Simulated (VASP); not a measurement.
Here is a VASP 6.6.1 calculation.

INCAR

```
ALGO = Normal
EDIFF = 1E-6
ENCUT = 500
GGA_COMPAT = False
ISIF = 2
ISMEAR = 0
LASPH = True
LCHARG = False
LREAL = False
LWAVE = False
NBANDS = 13
NELM = 120
PREC = Accurate
SIGMA = 0.1
```

The input KPOINTS:

```
k-points
0
Gamma
  18 18 18
```

POSCAR

```
W
1.0
   -1.5680682425      1.5680682425      1.5680682425
    1.5680682425     -1.5680682425      1.5680682425
    1.5680682425      1.5680682425     -1.5680682425
W
1
Direct
    0.0000000000      0.0000000000      0.0000000000
```

Potentials or basis: VASP PAW LDA potentials, release 64 (W_sv).

Launch:

```console
$ cat potpaw_LDA.64/W_sv/POTCAR > POTCAR
$ mpirun -np 1 vasp_std > vasp.out
```

Question: Estimate the pressure.

Answer: 1.9 GPa.

Question: Estimate the band gap on the k mesh.

Answer: Zero (bands 7 and 8 overlap by 6.65 eV).

Caveat: spin-orbit coupling is left out, which moves the levels of the heavy elements.

The LDA single point behind this took 16 s on one MPI rank of Intel Xeon 8481C. The host was shared with other jobs, which can slow a run.
